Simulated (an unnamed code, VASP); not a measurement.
## Two plane-wave programs on NiI2

The input INCAR:

```
SYSTEM = NiI2
ALGO = Normal
EDIFF = 1E-6
ENCUT = 520
GGA = CA
ISIF = 2
ISMEAR = 0
ISPIN = 2
LASPH = .True.
LCHARG = .False.
LDAU = .True.
LDAUJ = 0 0
LDAUL = 2 -1
LDAUPRINT = 1
LDAUTYPE = 2
LDAUU = 7.2 0
LMAXMIX = 4
LORBIT = 11
LREAL = .False.
LWAVE = .False.
MAGMOM = 0.5 0 0
NBANDS = 23
NELM = 150
PREC = Accurate
SIGMA = 0.05
```

The input KPOINTS:

```
k-points
0
Gamma
  4 4 4
  0 0 0
```

POSCAR

```
NiI2
1.0
    1.9368721813      1.1182536753      6.6153351981
   -1.9368721813      1.1182536753      6.6153351981
    0.0000000000     -2.2365073505      6.6153351982
Ni I
1 2
Direct
    0.0000000000      0.0000000000      0.0000000000
    0.2568162273      0.2568162273      0.2568162273
    0.7431837727      0.7431837727      0.7431837727
```

Input for the unnamed code:

```yaml
crystal:
  lattice:
    - [1.9368721813, 1.1182536753, 6.6153351981]
    - [-1.9368721813, 1.1182536753, 6.6153351981]
    - [0.0, -2.2365073505, 6.6153351982]
  atoms:
    - { symbol: Ni, position: [0.0, 0.0, 0.0], spin: 0.5 }
    - { symbol: I, position: [0.2568162273, 0.2568162273, 0.2568162273] }
    - { symbol: I, position: [0.7431837727, 0.7431837727, 0.7431837727] }
basis:
  ecutwfc: 420
  ecutrho_ratio: 4
kpoints:
  mp_grid: { grid: [4, 4, 4] }
hamiltonian:
  xc: lda
  hubbard: { sites: [{ species: Ni, l: d, u_eff: 7.2 }] }
scf:
  occupations: { method: gaussian, width: 0.05 }
output:
  forces: true
  stress: true
  eigenvalues: true
  populations: true
  hubbard: { sites: [{ species: Ni, l: d }] }
magnetization:
  spin_polarized: true
```

Alike in both runs: task single point; functional LDA; k mesh 4 × 4 × 4; occupations gaussian, width 0.05 eV; collinear spin; Hubbard terms Ni d U = 7.2 eV.

|  | VASP | unnamed code |
| --- | --- | --- |
| version | VASP 6.6.1 | unnamed code |
| potentials or method | VASP PAW LDA potentials, release 64 (Ni, I) | scalar-relativistic, plane waves, PAW |
| plane-wave cutoff (eV) | 520 | 420 |
| valence electrons in the cell | 24 | 52 |

```csv
,VASP,unnamed code,unnamed code less VASP
gap on the k mesh at the Fermi level (eV),1.19,0.91,-0.281
least direct gap on the mesh (eV),1.45,1.21,-0.244
pressure (GPa),-0.8,-0.2,+0.65
"traceless stress, the component that is largest in VASP (GPa)",-0.15,-0.31,-0.164
rms of the force components (eV/Å),0.038,0.003,-0.0353
net moment per atom (μB),0.67,0.67,0.000
size of the moment on the site where the two differ most (μB),1.51,1.44,-0.073
```

LDA's correlation is that of Perdew and Zunger in VASP and of Perdew and Wang (1992) in the unnamed code. Site moments also hang on the region over which each program counts them. The programs project onto different local orbitals, so the same U acts differently, and such runs can settle in different states. Atom by atom the forces differ by 0.041 eV/Å (rms over components). VASP's potentials hold 24 valence electrons a cell and the unnamed code's 52, so a difference there can come from the potentials and not from the codes.

The k mesh is coarse, so the values compare programs but aren't converged. Spin-orbit coupling is off throughout.

How long it took:

- unnamed code: 9.7 s of wall time on 4 threads of an Arm Neoverse V2, started by `dft run input.yaml --threads 4 --pin off --max-ram 9216MiB --backend cpu --events-out ev --progress --plain --runs-dir out`.

Each time is that of a single run on a host shared with other jobs, which can slow it. A time includes anything else that the run computed. The unnamed code was a development build. These times show the scale of the cost.
